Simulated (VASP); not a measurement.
# Tb4WO (P6/mmm) in VASP: further runs

Tb4WO is run at these levels: PBE; tasks: single point.

Program: VASP 6.6.1. These are calculated values, not measurements. Logs are shortened: lines on timing, memory, paths and dates and some standing lists are left out, and cuts for length are marked.

## Step 1: The cell of the first run

The structure is hexagonal, space group P6/mmm (No. 191). The conventional cell has a = 4.967 Å, b = 4.967 Å, c = 6.280 Å, α = 90.00°, β = 90.00°, γ = 120.00°. Tb (site symmetry 3m) has 5 Tb at 2.87 to 3.25 Å and 3 W at 3.24 Å and 3 O at 3.30 Å within 3.8 Å. W (site symmetry 6/mmm) has 2 O at 3.14 Å and 12 Tb at 3.24 Å within 4.1 Å. O (site symmetry 6/mmm) has 2 W at 3.14 Å and 12 Tb at 3.30 Å within 4.1 Å.

The cell was built from a structure type or drawn by symmetry, and may not be a known phase.

## Step 2: Single point, PBE

File INCAR:

```
PREC = Accurate
ENCUT = 600
EDIFF = 1E-6
ISMEAR = 0
SIGMA = 0.2
LREAL = F
LASPH = T
NELM = 200
ALGO = Normal
ISIF = 2
LWAVE = F
LCHARG = F
GGA = PE
NBANDS = 37
GGA_COMPAT = F
LMAXMIX = 6
```

File KPOINTS:

```
regular mesh
0
Gamma
  4 4 3
```

File POSCAR:

```
Tb4WO
1.0
    4.9674746100      0.0000000000      0.0000000000
   -2.4837373050      4.3019592049      0.0000000000
    0.0000000000      0.0000000000      6.2798874508
Tb W O
4 1 1
Direct
    0.3333333333      0.6666666667      0.2585409064
    0.6666666667      0.3333333333      0.2585409064
    0.6666666667      0.3333333333      0.7414590936
    0.3333333333      0.6666666667      0.7414590936
    0.0000000000      0.0000000000      0.5000000000
    0.0000000000      0.0000000000      0.0000000000
```

Potentials or basis: VASP PAW PBE potentials, release 64 (Tb_3, W_sv, O), 4f in core.

Started as:

```console
> cat potpaw_PBE.64/Tb_3/POTCAR potpaw_PBE.64/W_sv/POTCAR potpaw_PBE.64/O/POTCAR > POTCAR
> mpirun -np 1 vasp_std > vasp.out
```

OUTCAR:

```text
PREC = Accurate
   ENCUT = 600
   EDIFF = 1E-6
   ISMEAR = 0
   LREAL = F
   LASPH = T
   NELM = 200
   ISIF = 2
   GGA = PE

 ion  position               nearest neighbor table
   1  0.333  0.667  0.259-   2 2.87   2 2.87   2 2.87   4 3.03   5 3.24   5 3.24   5 3.24   4 3.25

   2  0.667  0.333  0.259-   1 2.87   1 2.87   1 2.87   3 3.03   5 3.24   5 3.24   5 3.24   3 3.25

   3  0.667  0.333  0.741-   4 2.87   4 2.87   4 2.87   2 3.03   5 3.24   5 3.24   5 3.24   2 3.25

   4  0.333  0.667  0.741-   3 2.87   3 2.87   3 2.87   1 3.03   5 3.24   5 3.24   5 3.24   1 3.25

   5  0.000  0.000  0.500-   1 3.24   2 3.24   3 3.24   4 3.24   1 3.24   4 3.24   2 3.24   3 3.24
                             2 3.24   3 3.24   1 3.24   4 3.24
   6  0.000  0.000  0.000-

  LATTYP: Found a hexagonal cell.
 ALAT       =     4.9674746100
 C/A-ratio  =     1.2642012177

  Lattice vectors:

 A1 = (   4.9674746100,   0.0000000000,   0.0000000000)
 A2 = (  -2.4837373050,   4.3019592049,   0.0000000000)
 A3 = (   0.0000000000,   0.0000000000,   6.2798874508)

Analysis of symmetry for initial positions (statically):
=====================================================================
 Subroutine PRICEL returns:
 Original cell was already a primitive cell.

 Routine SETGRP: Setting up the symmetry group for a
 hexagonal supercell.

 Subroutine GETGRP returns: Found 24 space group operations
 (whereof 24 operations were pure point group operations)
 out of a pool of 24 trial point group operations.

The static configuration has the point symmetry D_6h.

Analysis of symmetry for dynamics (positions and initial velocities):
=====================================================================
 Subroutine PRICEL returns:
 Original cell was already a primitive cell.

 Routine SETGRP: Setting up the symmetry group for a
 hexagonal supercell.

 Subroutine GETGRP returns: Found 24 space group operations
 (whereof 24 operations were pure point group operations)
 out of a pool of 24 trial point group operations.

The dynamic configuration has the point symmetry D_6h.

 Subroutine INISYM returns: Found 24 space group operations
 (whereof 24 operations are pure point group operations),
 and found     1 'primitive' translations

----------------------------------------------------------------------------------------

                                     Primitive cell

  volume of cell :     134.2004

  direct lattice vectors                    reciprocal lattice vectors
     4.967474610  0.000000000  0.000000000     0.201309534  0.116226114  0.000000000
    -2.483737305  4.301959205  0.000000000     0.000000000  0.232452228  0.000000000
     0.000000000  0.000000000  6.279887451     0.000000000  0.000000000  0.159238523

  length of vectors
     4.967474610  4.967474610  6.279887451     0.232452228  0.232452228  0.159238523

  position of ions in fractional coordinates (direct lattice)
     0.333333333  0.666666667  0.258540906
     0.666666667  0.333333333  0.258540906
     0.666666667  0.333333333  0.741459094
     0.333333333  0.666666667  0.741459094
     0.000000000  0.000000000  0.500000000
     0.000000000  0.000000000  0.000000000

  ion indices of the primitive-cell ions
   primitive index   ion index
                 1           1
                 2           2
                 3           3
                 4           4
                 5           5
                 6           6

----------------------------------------------------------------------------------------

 KPOINTS: regular mesh

Automatic generation of k-mesh.
 Grid dimensions read from file:
 generate k-points for:    4    4    3

 Generating k-lattice:

  Cartesian coordinates                     Fractional coordinates (reciprocal lattice)
     0.050327384  0.029056528  0.000000000     0.250000000  0.000000000  0.000000000
     0.000000000  0.058113057  0.000000000     0.000000000  0.250000000  0.000000000
     0.000000000  0.000000000  0.053079508     0.000000000  0.000000000  0.333333333

  Length of vectors
     0.058113057  0.058113057  0.053079508

  Shift w.r.t. Gamma in fractional coordinates (k-lattice)
     0.000000000  0.000000000  0.000000000

 Subroutine IBZKPT returns following result:
 ===========================================

 Found      8 irreducible k-points:

 Following reciprocal coordinates:
            Coordinates               Weight
  0.000000  0.000000  0.000000      1.000000
  0.250000 -0.000000  0.000000      6.000000
  0.500000 -0.000000  0.000000      3.000000
  0.250000  0.250000  0.000000      6.000000
  0.000000  0.000000  0.333333      2.000000
  0.250000 -0.000000  0.333333     12.000000
  0.500000 -0.000000  0.333333      6.000000
  0.250000  0.250000  0.333333     12.000000
   k-points           NKPTS =      8   k-points in BZ     NKDIM =      8   number of bands    NBANDS=     37
   number of dos      NEDOS =    301   number of ions     NIONS =      6
   total plane-waves  NPLWV =  80000
   dimension x,y,z NGX =    40 NGY =   40 NGZ =   50
   dimension x,y,z NGXF=    80 NGYF=   80 NGZF=  100
   ions per type =               4   1   1
   NGX,Y,Z   is equivalent  to a cutoff of  13.39, 13.39, 13.24 a.u.
   NGXF,Y,Z  is equivalent  to a cutoff of  26.77, 26.77, 26.47 a.u.
 SYSTEM =  unknown system
   PREC   = accura    normal or accurate (medium, high low for compatibility)
   ISTART =      0    job   : 0-new  1-cont  2-samecut
   ICHARG =      2    charge: 1-file 2-atom 10-const
   ISPIN  =      1    spin polarized calculation?
   LNONCOLLINEAR =      F non collinear calculations
   LSORBIT =      F    spin-orbit coupling
   LASPH  =      T    aspherical Exc in radial PAW
   ENCUT  =  600.0 eV  44.10 Ry    6.64 a.u.   9.92  9.92 12.54*2*pi/ulx,y,z
   NELM   =    200;   NELMIN=  2; NELMDL= -5     # of ELM steps
   EDIFF  = 0.1E-05   stopping-criterion for ELM
   LREAL  =      F    real-space projection
   EDIFFG = 0.1E-04   stopping-criterion for IOM
   NSW    =      0    number of steps for IOM
   IBRION =     -1    ionic relax: 0-MD 1-quasi-New 2-CG
   NFREE  =      0    steps in history (QN), initial steepest desc. (CG)
   ISIF   =      2    stress and relaxation
   ISYM   =      2    0-nonsym 1-usesym 2-fastsym
   POTIM  = 0.5000    time-step for ionic-motion
   TEBEG  =    0.0;   TEEND  =   0.0 temperature during run
   PSTRESS=    0.0 pullay stress
   NELECT =      56.0000    total number of electrons
   NUPDOWN=      -1.0000    fix difference up-down
   EMIN   =  10.00;   EMAX   =-10.00  energy-range for DOS
   EFERMI =   0.00;   METHOD = LEGACY
   ISMEAR =     0;   SIGMA  =   0.20  broadening in eV -4-tet -1-fermi 0-gaus
   EFERMI_NEDOS =   21; number of points for ismear=-14 and -15
   IALGO  =     38    algorithm
   IMIX   =      4    mixing-type and parameters
     AMIX     =   0.40;   BMIX     =  1.00
     AMIX_MAG =   1.60;   BMIX_MAG =  1.00
  volume/ion in A,a.u.               =      22.37       150.94
  Fermi-wavevector in a.u.,A,eV,Ry     =   1.223356  2.311808 20.362482  1.496600
  Thomas-Fermi vector in A             =   2.358470
   LORBIT       =      0    0 simple, 1 ext, 2 COOP (PROOUT), +10 PAW based schemes
   GGA     = PE    functional components
   LHFCALC =     F    Hartree Fock is set to
   AEXX    =    0.0000 exact exchange contribution
   IVDW    =     0    specifies the selected vdW correction
   LEPSILON=     F    determine dielectric tensor
   LRPA    =     F    only Hartree local field effects (RPA)
 non-spin polarized calculation
 Gauss-broadening in eV      SIGMA  =   0.20
  energy-cutoff  :      600.00
  volume of cell :      134.20
 maximum number of plane-waves:      4508
 NGX is ok and might be reduce to    40
   NGX = 19   NGY = 19   NGZ = 25

 number of electron      55.9999997 magnetization

 Free energy of the ion-electron system (eV)
  ---------------------------------------------------
  ext. energy  EPLUGINS =         0.00000000
  ---------------------------------------------------
  free energy    TOTEN  =       -32.31235951 eV

  energy without entropy =      -32.15608587  energy(sigma->0) =      -32.23422269

 E-fermi :   4.4733     XC(G=0): -10.8795

 val. band max:        4.4097392211   @ k =   0.2500   0.2500   0.3333
 cond. band min:       4.4785857018   @ k =   0.2500   0.2500   0.0000
 fundamental gap:      0.0688464808
 Fermi energy:         4.4733239497

 k-point     1 :       0.0000    0.0000    0.0000
  band No.  band energies     occupation
      1     -68.9375      2.00000
      2     -33.2254      2.00000
      3     -33.0197      2.00000
      4     -33.0197      2.00000
      5     -18.7673      2.00000
      6     -18.7673      2.00000
[... 29 lines left out ...]
     36       7.2924      0.00000
     37       7.8139      0.00000

 k-point     2 :       0.2500   -0.0000    0.0000
  band No.  band energies     occupation
      1     -68.9375      2.00000
      2     -33.2258      2.00000
      3     -33.0200      2.00000
      4     -33.0200      2.00000
      5     -18.8337      2.00000
      6     -18.6614      2.00000
[... 29 lines left out ...]
     36       7.1299      0.00000
     37       7.4148      0.00000

 k-point     3 :       0.5000   -0.0000    0.0000
  band No.  band energies     occupation
      1     -68.9375      2.00000
      2     -33.2262      2.00000
      3     -33.0204      2.00000
      4     -33.0203      2.00000
      5     -18.8938      2.00000
      6     -18.7238      2.00000
[... 29 lines left out ...]
     36       6.9339      0.00000
     37       7.6580      0.00000

 k-point     4 :       0.2500    0.2500    0.0000
  band No.  band energies     occupation
      1     -68.9375      2.00000
      2     -33.2262      2.00000
      3     -33.0203      2.00000
      4     -33.0203      2.00000
      5     -18.9488      2.00000
      6     -18.7570      2.00000
[... 29 lines left out ...]
     36       6.6722      0.00000
     37       6.6942      0.00000

 k-point     5 :       0.0000    0.0000    0.3333
  band No.  band energies     occupation
      1     -68.9375      2.00000
      2     -33.2255      2.00000
      3     -33.0197      2.00000
      4     -33.0197      2.00000
      5     -18.7297      2.00000
      6     -18.7297      2.00000
[... 29 lines left out ...]
     36       7.3395      0.00000
     37       7.8334      0.00000

 k-point     6 :       0.2500   -0.0000    0.3333
  band No.  band energies     occupation
      1     -68.9375      2.00000
      2     -33.2258      2.00000
      3     -33.0200      2.00000
      4     -33.0200      2.00000
      5     -18.7956      2.00000
      6     -18.7011      2.00000
[... 29 lines left out ...]
     36       6.8183      0.00000
     37       7.0231      0.00000

 k-point     7 :       0.5000   -0.0000    0.3333
  band No.  band energies     occupation
      1     -68.9375      2.00000
      2     -33.2262      2.00000
      3     -33.0204      2.00000
      4     -33.0203      2.00000
      5     -18.8553      2.00000
      6     -18.7638      2.00000
[... 29 lines left out ...]
     36       6.6537      0.00000
     37       7.2229      0.00000

 k-point     8 :       0.2500    0.2500    0.3333
  band No.  band energies     occupation
      1     -68.9375      2.00000
      2     -33.2262      2.00000
      3     -33.0203      2.00000
      4     -33.0203      2.00000
      5     -18.9067      2.00000
      6     -18.8008      2.00000
[... 29 lines left out ...]
     36       6.8294      0.00000
     37       6.9345      0.00000

------------------------ aborting loop because EDIFF is reached ----------------------------------------

  FORCE on cell =-STRESS in cart. coord.  units (eV):
  Direction    XX          YY          ZZ          XY          YZ          ZX
  --------------------------------------------------------------------------------------
  -------------------------------------------------------------------------------------
  Total        0.0800960      0.0800960      0.7938727      0.0000000      0.0000000      0.0000000
  in kB        0.9562412      0.9562412      9.4778027      0.0000000      0.0000000      0.0000000
  external PRESSURE =       3.7967617 kB  Pullay stress =       0.0000000 kB

 VOLUME and BASIS-vectors are now :
 -----------------------------------------------------------------------------
  energy-cutoff  :      600.00
  volume of cell :      134.20
      direct lattice vectors                 reciprocal lattice vectors
     4.967474610  0.000000000  0.000000000     0.201309534  0.116226114  0.000000000
    -2.483737305  4.301959205  0.000000000     0.000000000  0.232452228  0.000000000
     0.000000000  0.000000000  6.279887451     0.000000000  0.000000000  0.159238523

 POSITION                                       TOTAL-FORCE (eV/Angst)
 -----------------------------------------------------------------------------------
     -0.00000      2.86797      1.62361        -0.000000      0.000000      0.028742
      2.48374      1.43399      1.62361         0.000000     -0.000000      0.028742
      2.48374      1.43399      4.65628         0.000000     -0.000000     -0.028742
     -0.00000      2.86797      4.65628        -0.000000      0.000000     -0.028742
      0.00000      0.00000      3.13994        -0.000000      0.000000      0.000000
      0.00000      0.00000      0.00000        -0.000000      0.000000      0.000000
 -----------------------------------------------------------------------------------
    total drift:                                0.000000     -0.000000      0.000000

  FREE ENERGIE OF THE ION-ELECTRON SYSTEM (eV)
  ---------------------------------------------------
  free  energy   TOTEN  =       -32.3123595112 eV

  energy  without entropy=      -32.1560858667  energy(sigma->0) =      -32.23422269
```

It took 63 s on 1 thread of Intel Xeon Platinum 8488C (Sapphire Rapids), shared host; peak memory 0.28 GiB.

Results:

```yaml
Free_energy: -32.3124 eV
Pressure: 0.4 GPa
Largest_force: 0.029 eV/Å
Band_gap_on_the_k_mesh: zero (bands 28 and 29 overlap by 0.74 eV)
```

Forces in eV/Å, atoms in the order of the input:
```
Tb   0.000  0.000  0.029
Tb   0.000  0.000  0.029
Tb   0.000  0.000 -0.029
Tb   0.000  0.000 -0.029
W    0.000  0.000  0.000
O    0.000  0.000  0.000
```

Levels at points of the mesh, in eV from the Fermi level:
```csv
k point,band 24,band 25,band 26,band 27,band 28,band 29,band 30,band 31,band 32,band 33
"(0.00, 0.00, 0.00)",-1.47,-0.81,-0.81,0.21,0.35,0.66,0.72,0.72,1.52,1.52
"(0.50, 0.00, 0.00)",-1.25,-1.08,-0.83,-0.74,-0.21,0.24,0.40,0.44,0.52,1.59
```

Caveat: the k points lie up to 0.37 Å⁻¹ apart, too coarse for converged energies and pressures of a metal; spin-orbit coupling is left out, which moves the levels of the heavy elements; the 4f electrons are frozen in the core, so they carry no moment and show no levels; the run has no spin polarisation. With open d or f shells a metallic result of PBE can be an artefact of self-interaction; +U or a hybrid may open a gap.

## Step 3: Single point, PBE

This run uses another cell than the first one, of 22.42 Å³/atom.

File INCAR:

```
SYSTEM = Tb4WO
PREC = Accurate
ENCUT = 600
EDIFF = 1E-6
ISMEAR = 0
SIGMA = 0.2
LREAL = .False.
LASPH = .True.
NELM = 200
ALGO = Normal
ISIF = 2
LWAVE = .False.
LCHARG = .False.
GGA = PE
NBANDS = 37
GGA_COMPAT = .False.
LMAXMIX = 6
```

File KPOINTS:

```
regular mesh
0
Gamma
  4 4 3
  0 0 0
```

File POSCAR:

```
Tb4WO
1.0
    4.9654332230      0.0000000000      0.0000000000
   -2.4827166115      4.3001913119      0.0000000000
    0.0000000000      0.0000000000      6.3009697503
Tb W O
4 1 1
Direct
    0.3333333333      0.6666666667      0.2401745986
    0.3333333333      0.6666666667      0.7598254014
    0.6666666667      0.3333333333      0.7598254014
    0.6666666667      0.3333333333      0.2401745986
    0.0000000000      0.0000000000      0.0000000000
    0.0000000000      0.0000000000      0.5000000000
```

Potentials or basis: VASP PAW PBE potentials, release 64 (Tb_3, W_sv, O), 4f in core.

Started as:

```console
> cat potpaw_PBE.64/Tb_3/POTCAR potpaw_PBE.64/W_sv/POTCAR potpaw_PBE.64/O/POTCAR > POTCAR
> mpirun -np 1 vasp_std > vasp.out
```

Run time: 75 s. Hardware: 1 thread of Intel Xeon Platinum 8488C (Sapphire Rapids), shared host; peak memory 0.28 GiB.

Results (log left out):

```
Free energy            : -32.3146 eV
Pressure               : 0.4 GPa
Largest force          : 0.045 eV/Å
Band gap on the k mesh : zero (bands 28 and 29 overlap by 0.73 eV)
```

Forces in eV/Å, atoms in the order of the input:
```
Tb   0.000  0.000  0.045
Tb   0.000  0.000 -0.045
Tb   0.000  0.000 -0.045
Tb   0.000  0.000  0.045
W    0.000  0.000  0.000
O    0.000  0.000  0.000
```

Stress tensor (GPa, compression positive):
```
0.14 0.00 0.00
0.00 0.14 0.00
0.00 0.00 0.82
```

Levels at points of the mesh, in eV from the Fermi level:
| k point | band 26 | band 27 | band 28 | band 29 | band 30 | band 31 |
| --- | --- | --- | --- | --- | --- | --- |
| (0.00, 0.00, 0.00) | -0.81 | 0.20 | 0.34 | 0.69 | 0.71 | 0.71 |
| (0.50, 0.00, 0.00) | -0.83 | -0.74 | -0.21 | 0.25 | 0.40 | 0.43 |

Caveat: the k points lie up to 0.37 Å⁻¹ apart, too coarse for converged energies and pressures of a metal; spin-orbit coupling is left out, which moves the levels of the heavy elements; the 4f electrons are frozen in the core, so they carry no moment and show no levels; the run has no spin polarisation. With open d or f shells a metallic result of PBE can be an artefact of self-interaction; +U or a hybrid may open a gap.
